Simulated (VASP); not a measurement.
# TlBr in VASP: a series of runs

TlBr is run at these levels: PBE; tasks: single point.

Program: VASP 6.6.1. These are calculated values, not measurements. Logs are shortened: lines on timing, memory, paths and dates and some standing lists are left out, and cuts for length are marked.

## (1) The cell of the first run

The cell holds layers a few Å apart, 4 atoms: a = 3.980 Å, b = 3.980 Å, c = 8.460 Å, α = 90.00°, β = 90.00°, γ = 90.00°.

## (2) Single point, PBE

Input file INCAR:

```
  ALGO = Normal
  EDIFF = 1E-6
  ENCUT = 400
  GGA = PE
  GGA_COMPAT = False
  ISIF = 2
  ISMEAR = 1
  LASPH = True
  LCHARG = False
  LREAL = False
  LWAVE = False
  NBANDS = 28
  NELM = 120
  NELMDL = -8
  PREC = Accurate
  SIGMA = 0.1
```

Input file KPOINTS:

```
k-points
0
Gamma
  4 4 2
```

Input file POSCAR:

```
TlBr
1.0
    3.9800000000      0.0000000000      0.0000000000
    0.0000000000      3.9800000000      0.0000000000
    0.0000000000      0.0000000000      8.4600000000
Tl Br
2 2
Direct
    0.0000000000      0.0000000000      0.0000000000
    0.0000000000      0.0000000000      0.4704491726
    0.5000000000      0.5000000000      0.2352245863
    0.5000000000      0.5000000000      0.7056737589
```

Potentials or basis: VASP PAW PBE potentials, release 64 (Tl_d, Br).

Launch:

```
> cat potpaw_PBE.64/Tl_d/POTCAR potpaw_PBE.64/Br/POTCAR > POTCAR
> mpirun -np 1 vasp_std > vasp.out
```

OUTCAR:

```text
EDIFF = 1E-6
   ENCUT = 400
   GGA = PE
   ISIF = 2
   ISMEAR = 1
   LASPH = True
   LREAL = False
   NELM = 120
   NELMDL = -8
   PREC = Accurate

 ion  position               nearest neighbor table
   1  0.000  0.000  0.000-   3 3.45   3 3.45   3 3.45   3 3.45   2 3.98
   2  0.000  0.000  0.470-   3 3.45   4 3.45   3 3.45   4 3.45   3 3.45   4 3.45   3 3.45   4 3.45
                             1 3.98
   3  0.500  0.500  0.235-   1 3.45   2 3.45   1 3.45   2 3.45   1 3.45   2 3.45   1 3.45   2 3.45

   4  0.500  0.500  0.706-   2 3.45   2 3.45   2 3.45   2 3.45

  LATTYP: Found a simple tetragonal cell.
 ALAT       =     3.9800000000
 C/A-ratio  =     2.1256281407

  Lattice vectors:

 A1 = (   3.9800000000,   0.0000000000,   0.0000000000)
 A2 = (   0.0000000000,   3.9800000000,   0.0000000000)
 A3 = (   0.0000000000,   0.0000000000,   8.4600000000)

Analysis of symmetry for initial positions (statically):
=====================================================================
 Subroutine PRICEL returns:
 Original cell was already a primitive cell.

 Routine SETGRP: Setting up the symmetry group for a
 simple tetragonal supercell.

 Subroutine GETGRP returns: Found  8 space group operations
 (whereof  8 operations were pure point group operations)
 out of a pool of 16 trial point group operations.

The static configuration has the point symmetry C_4v.

Analysis of symmetry for dynamics (positions and initial velocities):
=====================================================================
 Subroutine PRICEL returns:
 Original cell was already a primitive cell.

 Routine SETGRP: Setting up the symmetry group for a
 simple tetragonal supercell.

 Subroutine GETGRP returns: Found  8 space group operations
 (whereof  8 operations were pure point group operations)
 out of a pool of 16 trial point group operations.

The dynamic configuration has the point symmetry C_4v.

 Subroutine INISYM returns: Found  8 space group operations
 (whereof  8 operations are pure point group operations),
 and found     1 'primitive' translations

----------------------------------------------------------------------------------------

                                     Primitive cell

  volume of cell :     134.0098

[... 75 lines left out ...]
   LSORBIT =      F    spin-orbit coupling
   LASPH  =      T    aspherical Exc in radial PAW
   ENCUT  =  400.0 eV  29.40 Ry    5.42 a.u.   6.49  6.49 13.80*2*pi/ulx,y,z
   NELM   =    120;   NELMIN=  2; NELMDL= -8     # of ELM steps
   EDIFF  = 0.1E-05   stopping-criterion for ELM
   LREAL  =      F    real-space projection
   EDIFFG = 0.1E-04   stopping-criterion for IOM
   NSW    =      0    number of steps for IOM
   IBRION =     -1    ionic relax: 0-MD 1-quasi-New 2-CG
   NFREE  =      0    steps in history (QN), initial steepest desc. (CG)
   ISIF   =      2    stress and relaxation
   ISYM   =      2    0-nonsym 1-usesym 2-fastsym
   POTIM  = 0.5000    time-step for ionic-motion
   TEBEG  =    0.0;   TEEND  =   0.0 temperature during run
   PSTRESS=    0.0 pullay stress
   NELECT =      40.0000    total number of electrons
   NUPDOWN=      -1.0000    fix difference up-down
   EMIN   =  10.00;   EMAX   =-10.00  energy-range for DOS
   EFERMI =   0.00;   METHOD = LEGACY
   ISMEAR =     1;   SIGMA  =   0.10  broadening in eV -4-tet -1-fermi 0-gaus
   EFERMI_NEDOS =   21; number of points for ismear=-14 and -15
   IALGO  =     38    algorithm
   IMIX   =      4    mixing-type and parameters
     AMIX     =   0.40;   BMIX     =  1.00
     AMIX_MAG =   1.60;   BMIX_MAG =  1.00
  volume/ion in A,a.u.               =      33.50       226.09
  Fermi-wavevector in a.u.,A,eV,Ry     =   1.094081  2.067513 16.286343  1.197012
  Thomas-Fermi vector in A             =   2.230378
   LORBIT       =      0    0 simple, 1 ext, 2 COOP (PROOUT), +10 PAW based schemes
   GGA     = PE    functional components
   LHFCALC =     F    Hartree Fock is set to
   AEXX    =    0.0000 exact exchange contribution
   IVDW    =     0    specifies the selected vdW correction
   LEPSILON=     F    determine dielectric tensor
   LRPA    =     F    only Hartree local field effects (RPA)
 non-spin polarized calculation
 Methfessel and Paxton  Order N= 1 SIGMA  =   0.10
  energy-cutoff  :      400.00
  volume of cell :      134.01
 maximum number of plane-waves:      2460
 NGX is ok and might be reduce to    28
   NGX = 13   NGY = 13   NGZ = 27

 number of electron      40.0000010 magnetization

 Free energy of the ion-electron system (eV)
  ---------------------------------------------------
  ext. energy  EPLUGINS =         0.00000000
  ---------------------------------------------------
  free energy    TOTEN  =       -10.97593548 eV

  energy without entropy =      -10.97645988  energy(sigma->0) =      -10.97611028

 E-fermi :   1.8993     XC(G=0):  -8.6704

 val. band max:        1.8301793145   @ k =   0.0000   0.0000   0.0000
 cond. band min:       3.5991185385   @ k =   0.5000   0.0000   0.0000
 fundamental gap:      1.7689392239
 Fermi energy:         1.8992932574

 k-point     1 :       0.0000    0.0000    0.0000
  band No.  band energies     occupation
      1     -11.8680      2.00000
      2     -11.2427      2.00000
      3      -8.5256      2.00000
      4      -8.4354      2.00000
      5      -8.3582      2.00000
      6      -8.3582      2.00000
[... 361 lines left out ...]
     27      10.4523      0.00000
     28      11.3996      0.00000

------------------------ aborting loop because EDIFF is reached ----------------------------------------

  FORCE on cell =-STRESS in cart. coord.  units (eV):
  Direction    XX          YY          ZZ          XY          YZ          ZX
  --------------------------------------------------------------------------------------
  -------------------------------------------------------------------------------------
  Total        0.5383696      0.5383696     -0.7089459      0.0000000      0.0000000      0.0000000
  in kB        6.4365716      6.4365716     -8.4759268      0.0000000      0.0000000      0.0000000
  external PRESSURE =       1.4657388 kB  Pullay stress =       0.0000000 kB

 VOLUME and BASIS-vectors are now :
 -----------------------------------------------------------------------------
  energy-cutoff  :      400.00
  volume of cell :      134.01
      direct lattice vectors                 reciprocal lattice vectors
     3.980000000  0.000000000  0.000000000     0.251256281  0.000000000  0.000000000
     0.000000000  3.980000000  0.000000000     0.000000000  0.251256281  0.000000000
     0.000000000  0.000000000  8.460000000     0.000000000  0.000000000  0.118203310

 POSITION                                       TOTAL-FORCE (eV/Angst)
 -----------------------------------------------------------------------------------
      0.00000      0.00000      0.00000         0.000000     -0.000000     -0.241799
      0.00000      0.00000      3.98000         0.000000     -0.000000      0.355585
      1.99000      1.99000      1.99000        -0.000000      0.000000     -0.339016
      1.99000      1.99000      5.97000        -0.000000     -0.000000      0.225230
 -----------------------------------------------------------------------------------
    total drift:                               -0.000000      0.000000      0.000484

  FREE ENERGIE OF THE ION-ELECTRON SYSTEM (eV)
  ---------------------------------------------------
  free  energy   TOTEN  =       -10.9759354782 eV

  energy  without entropy=      -10.9764598806  energy(sigma->0) =      -10.97611028
```

OSZICAR:

```text
N       E                     dE             d eps       ncg     rms          rms(c)
DAV:   1     0.195512750302E+03    0.19551E+03   -0.16835E+04   704   0.101E+03
DAV:   2    -0.779627545494E+00   -0.19629E+03   -0.18998E+03   784   0.236E+02
DAV:   3    -0.115409396549E+02   -0.10761E+02   -0.10710E+02   744   0.475E+01
DAV:   4    -0.116347110113E+02   -0.93771E-01   -0.93746E-01   736   0.531E+00
DAV:   5    -0.116357237013E+02   -0.10127E-02   -0.10127E-02   768   0.570E-01
DAV:   6    -0.116357442579E+02   -0.20557E-04   -0.20556E-04   744   0.804E-02
DAV:   7    -0.116357448663E+02   -0.60835E-06   -0.60835E-06   744   0.128E-02
DAV:   8    -0.116357448846E+02   -0.18315E-07   -0.18272E-07   464   0.236E-03    0.368E+00
DAV:   9    -0.110462483524E+02    0.58950E+00   -0.81193E-01   724   0.419E+00    0.222E+00
DAV:  10    -0.109759134137E+02    0.70335E-01   -0.39516E-01   732   0.228E+00    0.120E+00
DAV:  11    -0.109776524672E+02   -0.17391E-02   -0.59770E-02   716   0.124E+00    0.272E-01
DAV:  12    -0.109755960542E+02    0.20564E-02   -0.55102E-03   740   0.330E-01    0.134E-01
DAV:  13    -0.109758952066E+02   -0.29915E-03   -0.26173E-03   724   0.196E-01    0.602E-02
DAV:  14    -0.109759307969E+02   -0.35590E-04   -0.30297E-04   708   0.902E-02    0.215E-02
DAV:  15    -0.109759353871E+02   -0.45902E-05   -0.26791E-05   728   0.245E-02    0.702E-03
DAV:  16    -0.109759354782E+02   -0.91045E-07   -0.37917E-06   616   0.926E-03
   1 F= -.10975935E+02 E0= -.10976110E+02  d E =0.524402E-03
```

stdout:

```text
POSCAR found type information on POSCAR TlBr
 POSCAR found :  2 types and       4 ions
 scaLAPACK will be used
 LDA part: xc-table for (Slater+PW92), standard interpolation
 POSCAR, INCAR and KPOINTS ok, starting setup
 FFT: planning ... GRIDC
 FFT: planning ... GRID_SOFT
 FFT: planning ... GRID
 WAVECAR not read
 entering main loop
```

It took 74 s on 1 thread of Intel Xeon 8259CL, shared host; peak memory 0.2 GiB.

Results:

| Quantity | Value |
| --- | --- |
| Free energy | -10.9759 eV |
| Largest force | 0.356 eV/Å |
| Band gap on the k mesh | 1.77 eV (least direct gap 1.86 eV) |

Forces in eV/Å, atoms in the order of the input:
```
Tl   0.000  0.000 -0.242
Tl   0.000  0.000  0.356
Br   0.000  0.000 -0.339
Br   0.000  0.000  0.225
```

Caveat: spin-orbit coupling is left out, which moves the levels of the heavy elements.

## (3) Single point, PBE

This run uses another cell than the first one, of 35.48 Å³/atom.

Input file INCAR:

```
SYSTEM = TlBr
PREC = Accurate
ENCUT = 400
EDIFF = 1E-6
ISMEAR = 1
SIGMA = 0.1
LREAL = .FALSE.
LASPH = .TRUE.
NELM = 120
ALGO = Normal
ISIF = 2
LWAVE = .FALSE.
LCHARG = .FALSE.
GGA = PE
NBANDS = 28
GGA_COMPAT = .FALSE.
NELMDL = -8
```

Input file KPOINTS:

```
Automatic mesh
0
G
  4 4 2
  0 0 0
```

Input file POSCAR:

```
TlBr
1.0
    3.9800000000      0.0000000000      0.0000000000
    0.0000000000      3.9800000000      0.0000000000
    0.0000000000      0.0000000000      8.9600000000
Tl Br
2 2
Direct
    0.0000000000      0.0000000000      0.0000000000
    0.0000000000      0.0000000000      0.4441964286
    0.5000000000      0.5000000000      0.2220982143
    0.5000000000      0.5000000000      0.6662946429
```

Potentials or basis: VASP PAW PBE potentials, release 64 (Tl_d, Br).

Launch:

```
> cat potpaw_PBE.64/Tl_d/POTCAR potpaw_PBE.64/Br/POTCAR > POTCAR
> mpirun -np 1 vasp_std > vasp.out
```

OUTCAR:

```text
SYSTEM = TlBr
   PREC = Accurate
   ENCUT = 400
   EDIFF = 1E-6
   ISMEAR = 1
   LREAL = .FALSE.
   LASPH = .TRUE.
   NELM = 120
   ISIF = 2
   GGA = PE
   NELMDL = -8

 ion  position               nearest neighbor table
   1  0.000  0.000  0.000-   3 3.45   3 3.45   3 3.45   3 3.45   2 3.98
   2  0.000  0.000  0.444-   4 3.45   4 3.45   4 3.45   4 3.45   3 3.45   3 3.45   3 3.45   3 3.45
                             1 3.98
   3  0.500  0.500  0.222-   1 3.45   1 3.45   1 3.45   1 3.45   2 3.45   2 3.45   2 3.45   2 3.45

   4  0.500  0.500  0.666-   2 3.45   2 3.45   2 3.45   2 3.45

  LATTYP: Found a simple tetragonal cell.
 ALAT       =     3.9800000000
 C/A-ratio  =     2.2512562814

  Lattice vectors:

 A1 = (   3.9800000000,   0.0000000000,   0.0000000000)
 A2 = (   0.0000000000,   3.9800000000,   0.0000000000)
 A3 = (   0.0000000000,   0.0000000000,   8.9600000000)

Analysis of symmetry for initial positions (statically):
=====================================================================
 Subroutine PRICEL returns:
 Original cell was already a primitive cell.

 Routine SETGRP: Setting up the symmetry group for a
 simple tetragonal supercell.

 Subroutine GETGRP returns: Found  8 space group operations
 (whereof  8 operations were pure point group operations)
 out of a pool of 16 trial point group operations.

The static configuration has the point symmetry C_4v.

Analysis of symmetry for dynamics (positions and initial velocities):
=====================================================================
 Subroutine PRICEL returns:
 Original cell was already a primitive cell.

 Routine SETGRP: Setting up the symmetry group for a
 simple tetragonal supercell.

 Subroutine GETGRP returns: Found  8 space group operations
 (whereof  8 operations were pure point group operations)
 out of a pool of 16 trial point group operations.

The dynamic configuration has the point symmetry C_4v.

[... 107 lines left out ...]
   IMIX   =      4    mixing-type and parameters
     AMIX     =   0.40;   BMIX     =  1.00
     AMIX_MAG =   1.60;   BMIX_MAG =  1.00
  volume/ion in A,a.u.               =      35.48       239.45
  Fermi-wavevector in a.u.,A,eV,Ry     =   1.073339  2.028316 15.674672  1.152056
  Thomas-Fermi vector in A             =   2.209135
   LORBIT       =      0    0 simple, 1 ext, 2 COOP (PROOUT), +10 PAW based schemes
   GGA     = PE    functional components
   LHFCALC =     F    Hartree Fock is set to
   AEXX    =    0.0000 exact exchange contribution
   IVDW    =     0    specifies the selected vdW correction
   LEPSILON=     F    determine dielectric tensor
   LRPA    =     F    only Hartree local field effects (RPA)
 non-spin polarized calculation
 Methfessel and Paxton  Order N= 1 SIGMA  =   0.10
  energy-cutoff  :      400.00
  volume of cell :      141.93
 maximum number of plane-waves:      2637
 NGX is ok and might be reduce to    28
   NGX = 13   NGY = 13   NGZ = 29

 number of electron      40.0000009 magnetization

 Free energy of the ion-electron system (eV)
  ---------------------------------------------------
  ext. energy  EPLUGINS =         0.00000000
  ---------------------------------------------------
  free energy    TOTEN  =       -10.77469172 eV

  energy without entropy =      -10.77596376  energy(sigma->0) =      -10.77511573

 E-fermi :   1.6857     XC(G=0):  -8.3767

 val. band max:        1.6076937970   @ k =   0.5000   0.0000   0.0000
 cond. band min:       2.9805770125   @ k =   0.5000   0.0000   0.0000
 fundamental gap:      1.3728832155
 Fermi energy:         1.6856948742

 k-point     1 :       0.0000    0.0000    0.0000
  band No.  band energies     occupation
      1     -12.4459      2.00000
      2     -11.2786      2.00000
      3      -9.3002      2.00000
      4      -9.1898      2.00000
      5      -9.1284      2.00000
      6      -9.1197      2.00000
[... 361 lines left out ...]
     27       9.2058      0.00000
     28      10.8156      0.00000

------------------------ aborting loop because EDIFF is reached ----------------------------------------

  FORCE on cell =-STRESS in cart. coord.  units (eV):
  Direction    XX          YY          ZZ          XY          YZ          ZX
  --------------------------------------------------------------------------------------
  -------------------------------------------------------------------------------------
  Total        0.4597530      0.4597530     -1.7767454      0.0000000      0.0000000      0.0000000
  in kB        5.1899240      5.1899240    -20.0567997      0.0000000      0.0000000      0.0000000
  external PRESSURE =      -3.2256506 kB  Pullay stress =       0.0000000 kB

 VOLUME and BASIS-vectors are now :
 -----------------------------------------------------------------------------
  energy-cutoff  :      400.00
  volume of cell :      141.93
      direct lattice vectors                 reciprocal lattice vectors
     3.980000000  0.000000000  0.000000000     0.251256281  0.000000000  0.000000000
     0.000000000  3.980000000  0.000000000     0.000000000  0.251256281  0.000000000
     0.000000000  0.000000000  8.960000000     0.000000000  0.000000000  0.111607143

 POSITION                                       TOTAL-FORCE (eV/Angst)
 -----------------------------------------------------------------------------------
      0.00000      0.00000      0.00000        -0.000000     -0.000000     -0.186337
      0.00000      0.00000      3.98000         0.000000     -0.000000      0.660875
      1.99000      1.99000      1.99000        -0.000000      0.000000     -0.613672
      1.99000      1.99000      5.97000        -0.000000      0.000000      0.139133
 -----------------------------------------------------------------------------------
    total drift:                               -0.000000      0.000000     -0.000541

  FREE ENERGIE OF THE ION-ELECTRON SYSTEM (eV)
  ---------------------------------------------------
  free  energy   TOTEN  =       -10.7746917176 eV

  energy  without entropy=      -10.7759637608  energy(sigma->0) =      -10.77511573
```

stdout:

```text
POSCAR found type information on POSCAR TlBr
 POSCAR found :  2 types and       4 ions
 scaLAPACK will be used
 LDA part: xc-table for (Slater+PW92), standard interpolation
 POSCAR, INCAR and KPOINTS ok, starting setup
 FFT: planning ... GRIDC
 FFT: planning ... GRID_SOFT
 FFT: planning ... GRID
 WAVECAR not read
 entering main loop
```

Run time: 67 s. Hardware: 1 thread of Intel Xeon 8259CL, shared host; peak memory 0.21 GiB.

What came out:

```yaml
Free_energy: -10.7747 eV
Largest_force: 0.661 eV/Å
Band_gap_on_the_k_mesh: 1.37 eV
```

Forces in eV/Å, atoms in the order of the input:
```
Tl   0.000  0.000 -0.186
Tl   0.000  0.000  0.661
Br   0.000  0.000 -0.614
Br   0.000  0.000  0.139
```

Levels at points of the mesh, in eV from the valence-band top:
| k point | band 18 | band 19 | band 20 | band 21 | band 22 | band 23 |
| --- | --- | --- | --- | --- | --- | --- |
| (0.00, 0.00, 0.00) | -0.24 | -0.23 | -0.23 | 1.92 | 5.48 | 5.48 |
| (0.50, 0.00, 0.00) | -0.90 | -0.35 | 0.00 | 1.37 | 4.15 | 4.18 |
| (0.50, 0.50, 0.00) | -1.49 | -1.49 | -0.64 | 1.88 | 1.88 | 2.60 |
| (0.00, 0.00, 0.50) | -0.86 | -0.25 | -0.25 | 3.01 | 4.15 | 5.67 |
| (0.50, 0.00, 0.50) | -1.18 | -0.80 | 0.00 | 2.16 | 3.44 | 4.07 |
| (0.50, 0.50, 0.50) | -1.59 | -1.59 | -0.75 | 2.31 | 2.31 | 3.29 |

Caveat: spin-orbit coupling is left out, which moves the levels of the heavy elements.
